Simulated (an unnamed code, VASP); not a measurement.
Ga3Bi2N3: VASP beside the unnamed code

```
Ga Bi N
1.0
     2.63712    1.52254    6.26628
    -2.63712    1.52254    6.26628
     0.00000   -3.04508    6.26628
Ga Bi N
3 2 3
Direct
  0.50000 0.50000 0.50000
  0.09260 0.09260 0.09260
  0.90740 0.90740 0.90740
  0.75440 0.75440 0.75440
  0.24560 0.24560 0.24560
  0.50000 0.50000 0.00000
  0.00000 0.50000 0.50000
  0.50000 0.00000 0.50000
```

Change from the starting cell: species swapped into the K3Ag3As2 type (R-3m, No. 166).

Alike in both runs: task relaxation of cell and atoms; functional PBE; k mesh 3 × 3 × 3; occupations gaussian, width 0.15 eV; no spin polarisation.

|  | VASP | unnamed code |
| --- | --- | --- |
| version | VASP 6.6.1 | unnamed code |
| potentials or method | VASP PAW PBE potentials, release 64 (Ga_d, Bi_d, N), cutoff 600 eV | scalar-relativistic, plane waves, PAW |
| valence electrons in the cell | 84 | 84 |

The unnamed code gave:

- gap on the k mesh at the Fermi level, each at its own relaxed structure (eV): 0.45
- relaxed volume (Å³/atom): 24.35
- relaxed length of the cell vector where the two differ most in proportion (Å): 6.527

Problem. What did VASP give for the same quantities?

Solution. gap on the k mesh at the Fermi level, each at its own relaxed structure (eV): 0.43; relaxed volume (Å³/atom): 24.16; relaxed length of the cell vector where the two differ most in proportion (Å): 6.517.

The k mesh is coarse, so the values compare programs but aren't converged. Spin-orbit coupling is off throughout. Noted on VASP's run: the volume moved by over 15 %.

Cost of the runs:

- unnamed code: 64 s of wall time on 1 thread of an Arm Neoverse V2, started by `dft run input.yaml --threads 1 --pin off --max-ram 2560MiB --backend cpu --events-out ev --progress --plain --runs-dir out`.

Each time is that of a single run on a shared host, so it is rough. The unnamed code's time covers its whole relaxation, of 16 steps. The unnamed code was a development build.
